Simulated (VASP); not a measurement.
# ScIn4 (Pm-3m) in VASP: notebook

Runs on ScIn4. Level: PBE. Tasks: single point, relaxation of cell and atoms.

All numbers are computed with VASP 6.6.1; they aren't measurements. Logs are shortened: lines on timing, memory, paths and dates and some standing lists are left out, and cuts for length are marked.

**1. The cell of the first run**

Symmetry: Pm-3m, No. 221, cubic system. Conventional cell: a = 5.502 Å, b = 5.502 Å, c = 5.502 Å, α = 90.00°, β = 90.00°, γ = 90.00°. Sc (site symmetry m-3m) has 20 In at 3.89 to 4.76 Å within 5.1 Å. In (site symmetry 4/mmm) has 2 In at 2.75 Å within 3.6 Å. In (site symmetry m-3m) has 6 In at 2.75 Å within 3.6 Å.

The cell was generated, and may not be a known phase.

**2. Single point, PBE**

INCAR reads:

```
ALGO = Fast
EDIFF = 1E-6
ENCUT = 520
GGA = PE
ISIF = 2
ISMEAR = 0
LASPH = T
LCHARG = F
LREAL = F
LWAVE = F
NBANDS = 40
NELM = 60
PREC = Accurate
SIGMA = 0.1
```

KPOINTS reads:

```
k-points
0
Gamma
  4 4 4
```

POSCAR reads:

```
ScIn4
1.0
    5.5016952774      0.0000000000      0.0000000000
    0.0000000000      5.5016952774      0.0000000000
    0.0000000000      0.0000000000      5.5016952774
Sc In
1 4
Direct
    0.5000000000      0.5000000000      0.5000000000
    0.5000000000      0.0000000000      0.0000000000
    0.0000000000      0.5000000000      0.0000000000
    0.0000000000      0.0000000000      0.5000000000
    0.0000000000      0.0000000000      0.0000000000
```

Potentials or basis: VASP PAW PBE potentials, release 64 (Sc_sv, In_d).

Launch:

```console
cat potpaw_PBE.64/Sc_sv/POTCAR potpaw_PBE.64/In_d/POTCAR > POTCAR
mpirun -np 1 vasp_std > vasp.out
```

OUTCAR:

```text
EDIFF = 1E-6
   ENCUT = 520
   GGA = PE
   ISIF = 2
   ISMEAR = 0
   LASPH = T
   LREAL = F
   NELM = 60
   PREC = Accurate

 ion  position               nearest neighbor table
   1  0.500  0.500  0.500-
   2  0.500  0.000  0.000-   5 2.75   5 2.75   3 3.89   4 3.89   3 3.89   3 3.89   4 3.89   4 3.89
                             4 3.89   3 3.89
   3  0.000  0.500  0.000-   5 2.75   5 2.75   2 3.89   4 3.89   2 3.89   4 3.89   4 3.89   4 3.89
                             2 3.89   2 3.89
   4  0.000  0.000  0.500-   5 2.75   5 2.75   2 3.89   2 3.89   3 3.89   3 3.89   3 3.89   3 3.89
                             2 3.89   2 3.89
   5  0.000  0.000  0.000-   2 2.75   3 2.75   4 2.75   4 2.75   3 2.75   2 2.75

  LATTYP: Found a simple cubic cell.
 ALAT       =     5.5016952774

  Lattice vectors:

 A1 = (   5.5016952774,   0.0000000000,   0.0000000000)
 A2 = (   0.0000000000,   5.5016952774,   0.0000000000)
 A3 = (   0.0000000000,   0.0000000000,   5.5016952774)

Analysis of symmetry for initial positions (statically):
=====================================================================
 Subroutine PRICEL returns:
 Original cell was already a primitive cell.

 Routine SETGRP: Setting up the symmetry group for a
 simple cubic supercell.

 Subroutine GETGRP returns: Found 48 space group operations
 (whereof 48 operations were pure point group operations)
 out of a pool of 48 trial point group operations.

The static configuration has the point symmetry O_h .

Analysis of symmetry for dynamics (positions and initial velocities):
=====================================================================
 Subroutine PRICEL returns:
 Original cell was already a primitive cell.

 Routine SETGRP: Setting up the symmetry group for a
 simple cubic supercell.

 Subroutine GETGRP returns: Found 48 space group operations
 (whereof 48 operations were pure point group operations)
 out of a pool of 48 trial point group operations.

The dynamic configuration has the point symmetry O_h .

 Subroutine INISYM returns: Found 48 space group operations
 (whereof 48 operations are pure point group operations),
 and found     1 'primitive' translations

----------------------------------------------------------------------------------------

                                     Primitive cell

  volume of cell :     166.5289

  direct lattice vectors                    reciprocal lattice vectors
     5.501695277  0.000000000  0.000000000     0.181762157  0.000000000  0.000000000
     0.000000000  5.501695277  0.000000000     0.000000000  0.181762157  0.000000000
     0.000000000  0.000000000  5.501695277     0.000000000  0.000000000  0.181762157

  length of vectors
     5.501695277  5.501695277  5.501695277     0.181762157  0.181762157  0.181762157

  position of ions in fractional coordinates (direct lattice)
     0.500000000  0.500000000  0.500000000
     0.500000000  0.000000000  0.000000000
     0.000000000  0.500000000  0.000000000
     0.000000000  0.000000000  0.500000000
     0.000000000  0.000000000  0.000000000

  ion indices of the primitive-cell ions
   primitive index   ion index
                 1           1
                 2           2
                 3           3
                 4           4
                 5           5

----------------------------------------------------------------------------------------

 KPOINTS: k-points

Automatic generation of k-mesh.
 Grid dimensions read from file:
 generate k-points for:    4    4    4

 Generating k-lattice:

  Cartesian coordinates                     Fractional coordinates (reciprocal lattice)
     0.045440539  0.000000000  0.000000000     0.250000000  0.000000000  0.000000000
     0.000000000  0.045440539  0.000000000     0.000000000  0.250000000  0.000000000
     0.000000000  0.000000000  0.045440539     0.000000000  0.000000000  0.250000000

  Length of vectors
     0.045440539  0.045440539  0.045440539

  Shift w.r.t. Gamma in fractional coordinates (k-lattice)
     0.000000000  0.000000000  0.000000000

 Subroutine IBZKPT returns following result:
 ===========================================

 Found     10 irreducible k-points:

 Following reciprocal coordinates:
            Coordinates               Weight
  0.000000  0.000000  0.000000      1.000000
  0.250000  0.000000  0.000000      6.000000
  0.500000  0.000000  0.000000      3.000000
  0.250000  0.250000  0.000000     12.000000
  0.500000  0.250000  0.000000     12.000000
  0.500000  0.500000  0.000000      3.000000
  0.250000  0.250000  0.250000      8.000000
  0.500000  0.250000  0.250000     12.000000
  0.500000  0.500000  0.250000      6.000000
  0.500000  0.500000  0.500000      1.000000
   k-points           NKPTS =     10   k-points in BZ     NKDIM =     10   number of bands    NBANDS=     40
   number of dos      NEDOS =    301   number of ions     NIONS =      5
   total plane-waves  NPLWV =  74088
   dimension x,y,z NGX =    42 NGY =   42 NGZ =   42
   dimension x,y,z NGXF=    84 NGYF=   84 NGZF=   84
   ions per type =               1   4
   NGX,Y,Z   is equivalent  to a cutoff of  12.69, 12.69, 12.69 a.u.
   NGXF,Y,Z  is equivalent  to a cutoff of  25.38, 25.38, 25.38 a.u.
 SYSTEM =  unknown system
   PREC   = accura    normal or accurate (medium, high low for compatibility)
   ISTART =      0    job   : 0-new  1-cont  2-samecut
   ICHARG =      2    charge: 1-file 2-atom 10-const
   ISPIN  =      1    spin polarized calculation?
   LNONCOLLINEAR =      F non collinear calculations
   LSORBIT =      F    spin-orbit coupling
   LASPH  =      T    aspherical Exc in radial PAW
   ENCUT  =  520.0 eV  38.22 Ry    6.18 a.u.  10.23 10.23 10.23*2*pi/ulx,y,z
   NELM   =     60;   NELMIN=  2; NELMDL= -5     # of ELM steps
   EDIFF  = 0.1E-05   stopping-criterion for ELM
   LREAL  =      F    real-space projection
   EDIFFG = 0.1E-04   stopping-criterion for IOM
   NSW    =      0    number of steps for IOM
   IBRION =     -1    ionic relax: 0-MD 1-quasi-New 2-CG
   NFREE  =      0    steps in history (QN), initial steepest desc. (CG)
   ISIF   =      2    stress and relaxation
   ISYM   =      2    0-nonsym 1-usesym 2-fastsym
   POTIM  = 0.5000    time-step for ionic-motion
   TEBEG  =    0.0;   TEEND  =   0.0 temperature during run
   PSTRESS=    0.0 pullay stress
   NELECT =      63.0000    total number of electrons
   NUPDOWN=      -1.0000    fix difference up-down
   EMIN   =  10.00;   EMAX   =-10.00  energy-range for DOS
   EFERMI =   0.00;   METHOD = LEGACY
   ISMEAR =     0;   SIGMA  =   0.10  broadening in eV -4-tet -1-fermi 0-gaus
   EFERMI_NEDOS =   21; number of points for ismear=-14 and -15
   IALGO  =     68    algorithm
   IMIX   =      4    mixing-type and parameters
     AMIX     =   0.40;   BMIX     =  1.00
     AMIX_MAG =   1.60;   BMIX_MAG =  1.00
  volume/ion in A,a.u.               =      33.31       224.76
  Fermi-wavevector in a.u.,A,eV,Ry     =   1.184018  2.237470 19.074004  1.401900
  Thomas-Fermi vector in A             =   2.320241
   LORBIT       =      0    0 simple, 1 ext, 2 COOP (PROOUT), +10 PAW based schemes
   GGA     = PE    functional components
   LHFCALC =     F    Hartree Fock is set to
   AEXX    =    0.0000 exact exchange contribution
   IVDW    =     0    specifies the selected vdW correction
   LEPSILON=     F    determine dielectric tensor
   LRPA    =     F    only Hartree local field effects (RPA)
 non-spin polarized calculation
 RMM-DIIS sequential band-by-band and
 Gauss-broadening in eV      SIGMA  =   0.10
  energy-cutoff  :      520.00
  volume of cell :      166.53
 maximum number of plane-waves:      4524
 NGX is ok and might be reduce to    42

 number of electron      63.0000034 magnetization

 Free energy of the ion-electron system (eV)
  ---------------------------------------------------
  ext. energy  EPLUGINS =         0.00000000
  ---------------------------------------------------
  free energy    TOTEN  =       -13.45735678 eV

  energy without entropy =      -13.40687665  energy(sigma->0) =      -13.43211672

 E-fermi :   4.8969     XC(G=0):  -8.9542

 val. band max:        4.8804090139   @ k =   0.2500   0.2500   0.0000
 cond. band min:       4.9344151016   @ k =   0.5000   0.2500   0.0000
 fundamental gap:      0.0540060877
 Fermi energy:         4.8969346556

 k-point     1 :       0.0000    0.0000    0.0000
  band No.  band energies     occupation
      1     -46.2749      2.00000
      2     -24.8650      2.00000
      3     -24.8650      2.00000
      4     -24.8650      2.00000
      5     -11.1035      2.00000
      6     -11.1035      2.00000
[... 32 lines left out ...]
     39       7.1835      0.00000
     40       7.2580      0.00000

 k-point     2 :       0.2500    0.0000    0.0000
  band No.  band energies     occupation
      1     -46.2749      2.00000
      2     -24.8652      2.00000
      3     -24.8650      2.00000
      4     -24.8650      2.00000
      5     -11.1030      2.00000
      6     -10.9912      2.00000
[... 32 lines left out ...]
     39       6.1802      0.00000
     40       7.5950      0.00000

 k-point     3 :       0.5000    0.0000    0.0000
  band No.  band energies     occupation
      1     -46.2749      2.00000
      2     -24.8653      2.00000
      3     -24.8650      2.00000
      4     -24.8650      2.00000
      5     -11.1025      2.00000
      6     -10.8647      2.00000
[... 32 lines left out ...]
     39       8.4593      0.00000
     40       8.7072      0.00000

 k-point     4 :       0.2500    0.2500    0.0000
  band No.  band energies     occupation
      1     -46.2749      2.00000
      2     -24.8652      2.00000
      3     -24.8652      2.00000
      4     -24.8650      2.00000
      5     -11.0508      2.00000
      6     -10.9178      2.00000
[... 32 lines left out ...]
     39       6.5933      0.00000
     40       7.8663      0.00000
[... 170 lines left out ...]
     39       6.8829      0.00000
     40       8.3755      0.00000

 k-point     9 :       0.5000    0.5000    0.2500
  band No.  band energies     occupation
      1     -46.2749      2.00000
      2     -24.8653      2.00000
      3     -24.8653      2.00000
      4     -24.8651      2.00000
      5     -10.8426      2.00000
      6     -10.5978      2.00000
[... 32 lines left out ...]
     39       8.5239      0.00000
     40       9.0063      0.00000

 k-point    10 :       0.5000    0.5000    0.5000
  band No.  band energies     occupation
      1     -46.2749      2.00000
      2     -24.8652      2.00000
      3     -24.8652      2.00000
      4     -24.8652      2.00000
      5     -10.5967      2.00000
      6     -10.5967      2.00000
[... 32 lines left out ...]
     39       9.1020      0.00000
     40      10.0418      0.00000

------------------------ aborting loop because EDIFF is reached ----------------------------------------

  FORCE on cell =-STRESS in cart. coord.  units (eV):
  Direction    XX          YY          ZZ          XY          YZ          ZX
  --------------------------------------------------------------------------------------
  -------------------------------------------------------------------------------------
  Total        0.2265267      0.2265267      0.2265267      0.0000000      0.0000000     -0.0000000
  in kB        2.1794176      2.1794176      2.1794176      0.0000000      0.0000000     -0.0000000
  external PRESSURE =       2.1794176 kB  Pullay stress =       0.0000000 kB

 VOLUME and BASIS-vectors are now :
 -----------------------------------------------------------------------------
  energy-cutoff  :      520.00
  volume of cell :      166.53
      direct lattice vectors                 reciprocal lattice vectors
     5.501695277  0.000000000  0.000000000     0.181762157  0.000000000  0.000000000
     0.000000000  5.501695277  0.000000000     0.000000000  0.181762157  0.000000000
     0.000000000  0.000000000  5.501695277     0.000000000  0.000000000  0.181762157

 POSITION                                       TOTAL-FORCE (eV/Angst)
 -----------------------------------------------------------------------------------
      2.75085      2.75085      2.75085         0.000000      0.000000      0.000000
      2.75085      0.00000      0.00000         0.000000      0.000000      0.000000
      0.00000      2.75085      0.00000         0.000000      0.000000      0.000000
      0.00000      0.00000      2.75085         0.000000      0.000000      0.000000
      0.00000      0.00000      0.00000         0.000000      0.000000      0.000000
 -----------------------------------------------------------------------------------
    total drift:                                0.000000      0.000000     -0.000000

  FREE ENERGIE OF THE ION-ELECTRON SYSTEM (eV)
  ---------------------------------------------------
  free  energy   TOTEN  =       -13.4573567843 eV

  energy  without entropy=      -13.4068766477  energy(sigma->0) =      -13.43211672
```

Wall time 75 s (1 thread of Intel Xeon 6975P-C (Granite Rapids), shared host); peak memory 0.27 GiB.

Results:

| Property | Result |
| --- | --- |
| Free energy | -13.4574 eV |
| Pressure | 0.2 GPa |
| Band gap on the k mesh | zero (an odd number of electrons rules out a gap without spin polarisation) |

Levels at points of the mesh, in eV from the Fermi level:
```tsv
k point	band 28	band 29	band 30	band 31	band 32	band 33	band 34	band 35
(0.00, 0.00, 0.00)	-2.92	-2.92	-2.92	-1.80	0.51	0.52	0.55	0.65
(0.50, 0.00, 0.00)	-2.51	-2.51	-1.75	-0.55	-0.46	0.39	0.39	0.50
(0.50, 0.50, 0.00)	-2.69	-2.39	-1.89	-0.30	-0.30	0.55	0.65	0.68
(0.50, 0.50, 0.50)	-5.67	-1.91	-1.91	-1.91	-0.24	0.72	0.72	0.80
```

Caveat: spin-orbit coupling is left out, which moves the levels of the heavy elements.

**3. Single point, PBE**

This run uses another cell than the first one, of 36.76 Å³/atom.

INCAR reads:

```
  PREC = Accurate
  ENCUT = 520
  EDIFF = 1E-6
  ISMEAR = 0
  SIGMA = 0.1
  LREAL = F
  LASPH = T
  NELM = 80
  ALGO = Normal
  ISIF = 2
  LWAVE = F
  LCHARG = T
  GGA = PE
  LELF = T
  LVHAR = T
  NBANDS = 40
```

KPOINTS reads:

```
Automatic mesh
0
Gamma
  4 4 4
```

Changes to POSCAR since step 2:

```diff
@@ -2,5 +2,5 @@
 1.0
-    5.5016952774      0.0000000000      0.0000000000
-    0.0000000000      5.5016952774      0.0000000000
-    0.0000000000      0.0000000000      5.5016952774
+    5.6854830800      0.0000000000      0.0000000000
+    0.0000000000      5.6854830800      0.0000000000
+    0.0000000000      0.0000000000      5.6854830800
 Sc In
```

Potentials or basis: VASP PAW PBE potentials, release 64 (Sc_sv, In_d).

Launch:

```console
cat potpaw_PBE.64/Sc_sv/POTCAR potpaw_PBE.64/In_d/POTCAR > POTCAR
mpirun -np 1 vasp_std > vasp.out
```

Wall time 48 s (1 thread of Intel Xeon 6975P-C (Granite Rapids), shared host); peak memory 0.28 GiB.

It converged, with:

```yaml
Free_energy: -13.3520 eV
Pressure: -2.0 GPa
Band_gap_on_the_k_mesh: zero (an odd number of electrons rules out a gap without spin polarisation)
```

Levels at points of the mesh, in eV from the Fermi level:
```
           k point  band 29  band 30  band 31  band 32  band 33  band 34
(0.00, 0.00, 0.00)    -2.57    -2.57    -1.85     0.46     0.46     0.46
(0.50, 0.00, 0.00)    -2.20    -1.86    -0.61    -0.33     0.46     0.46
(0.50, 0.50, 0.00)    -2.39    -1.65    -0.20    -0.20     0.48     0.57
(0.50, 0.50, 0.50)    -1.61    -1.61    -1.61    -0.27     0.63     0.63
```

Caveat: spin-orbit coupling is left out, which moves the levels of the heavy elements.

**4. Relaxation of cell and atoms, PBE**

This run uses another cell than the first one, of 36.76 Å³/atom.

INCAR reads:

```
SYSTEM = ScIn4
PREC = Accurate ; ENCUT = 600
EDIFF = 1E-7 ; ISMEAR = 0
SIGMA = 0.1 ; LREAL = .FALSE.
LASPH = .TRUE. ; NELM = 60
ALGO = Fast ; ISIF = 3
LWAVE = .FALSE. ; LCHARG = .FALSE.
GGA = PE ; IBRION = 2
NSW = 90 ; EDIFFG = -0.04
```

KPOINTS reads:

```
regular mesh
0
G
  4 4 4
  0 0 0
```

POSCAR is that of step 3.

Launch:

```console
cat potpaw_PBE.64/Sc_sv/POTCAR potpaw_PBE.64/In_d/POTCAR > POTCAR
mpirun -np 1 vasp_std > vasp.out
```

Wall time 7.6 min (1 thread of Intel Xeon 6975P-C (Granite Rapids), shared host); peak memory 0.38 GiB.

The run converged. Its results:

```
Free energy                           : -13.4593 eV
Relaxed volume                        : 33.67 Å³/atom
Relaxed cell                          : a = 5.522 Å, b = 5.522 Å, c = 5.522 Å, α = 90.00°, β = 90.00°, γ = 90.00°
Space group after relaxing (to 0.1 Å) : Pm-3m (No. 221)
Energy gained by relaxing             : 21.4 meV/atom
Ionic steps                           : 3
Pressure after relaxing               : 0.0 GPa
Band gap on the k mesh                : zero (an odd number of electrons rules out a gap without spin polarisation)
```

Step by step:
```
step  energy change (eV)  largest force (eV/Å)  pressure (GPa)  volume (Å³)
   1              0.0000                0.0000           -2.00       183.78
   2             -0.1001                0.0000           -0.58       171.87
   3             -0.1072                0.0000           -0.05       168.35
```

Final structure:
```xyz
5
Lattice="5.5216 0.0000 0.0000 0.0000 5.5216 0.0000 0.0000 0.0000 5.5216" Properties=species:S:1:pos:R:3 pbc="T T T"
Sc    2.7608    2.7608    2.7608
In    2.7608    0.0000    0.0000
In    0.0000    2.7608    0.0000
In    0.0000    0.0000    2.7608
In    0.0000    0.0000    0.0000
```

Levels at points of the mesh, in eV from the Fermi level:
```csv
k point,band 28,band 29,band 30,band 31,band 32,band 33,band 34,band 35
"(0.00, 0.00, 0.00)",-2.88,-2.88,-2.88,-1.80,0.51,0.51,0.51,0.64
"(0.50, 0.00, 0.00)",-2.47,-2.47,-1.76,-0.55,-0.44,0.40,0.40,0.50
"(0.50, 0.50, 0.00)",-2.66,-2.40,-1.86,-0.29,-0.29,0.54,0.64,0.68
"(0.50, 0.50, 0.50)",-5.64,-1.88,-1.88,-1.88,-0.24,0.71,0.71,0.79
```

Caveat: spin-orbit coupling is left out, which moves the levels of the heavy elements.

[end of part 1 of 2]

The gap in the log of VASP goes by the Fermi energy; the results here count the filled bands.